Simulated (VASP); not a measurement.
A run of VASP 6.6.1 is set up as follows.

The input INCAR:

```
PREC     = Accurate       # precision mode
ENCUT    = 520            # plane-wave cutoff, eV
EDIFF    = 1E-6           # SCF threshold, eV
ISMEAR   = -1             # smearing method
SIGMA    = 0.05           # smearing width, eV
LREAL    = False          # projectors in reciprocal space
LASPH    = True           # aspherical terms in the spheres
NELM     = 120            # most SCF steps
ALGO     = Normal         # electronic algorithm
ISIF     = 2              # what is computed and relaxed
LWAVE    = False          # write WAVECAR
LCHARG   = True           # write CHGCAR
GGA      = PE             # functional
IVDW     = 12             # dispersion correction
LELF     = True           # ELF
LVHAR    = True         
NBANDS   = 44             # bands
GGA_COMPAT= False
```

KPOINTS

```
Automatic mesh
0
Gamma
  1 1 1
```

File POSCAR:

```
H13O6F
1.0
    6.5280840000      0.0000000000      0.0000000000
    0.0000000000      6.5280840000      0.0000000000
    0.0000000000      0.0000000000      6.5280840000
O H F
6 13 1
Direct
    0.3571798402     -0.0346962447      0.6012943461
    0.7406767437      0.4542680517      0.6045418533
    0.5562581609      0.1647343999      0.2835594640
    0.3033815129      0.4286709546      0.1390607106
    1.0652742826      0.1496610644      0.7683877842
    0.3143035537      0.5360225144      0.7180054668
    0.2389828317      0.0438107108      0.6622616988
    0.4204449575      0.0469203521      0.4896383074
    0.7984731814      0.5837241065      0.5488899959
    0.7296934292      0.3640424970      0.4884128329
    0.4525217506      0.2726067863      0.2395496136
    0.5886566411      0.1062792697      0.1515911866
    0.1739101396      0.4160179311      0.2198654307
    0.2580083222      0.4222372139     -0.0059129141
    1.0847899629      0.3003637821      0.7236273308
    0.9298287216      0.1117326309      0.7412741625
    0.3200173282      0.6843355570      0.6904782475
    0.4607017924      0.5002846164      0.7091514141
    0.5263565849     -0.0179685188      0.7461760602
    0.6367871492     -0.0020833065      0.8472164267
```

Potentials or basis: VASP PAW PBE potentials, release 64 (O, H, F).

The run is started by

```bash
$ cat potpaw_PBE.64/O/POTCAR potpaw_PBE.64/H/POTCAR potpaw_PBE.64/F/POTCAR > POTCAR
$ mpirun -np 1 vasp_gam > vasp.out
```

(1) Predict the pressure.

(2) Predict the dispersion energy per atom.

Results:

(1) -0.1 GPa.

(2) -0.025 eV.

Caveat: the k points lie up to 0.96 Å⁻¹ apart, too coarse for converged energies, forces and pressures.

Run time: the PBE+D3(BJ) single point behind this (20 atoms in its input) took 32 s of wall time on one MPI rank of Intel Xeon 8481C. The host was shared, so the time is rough.
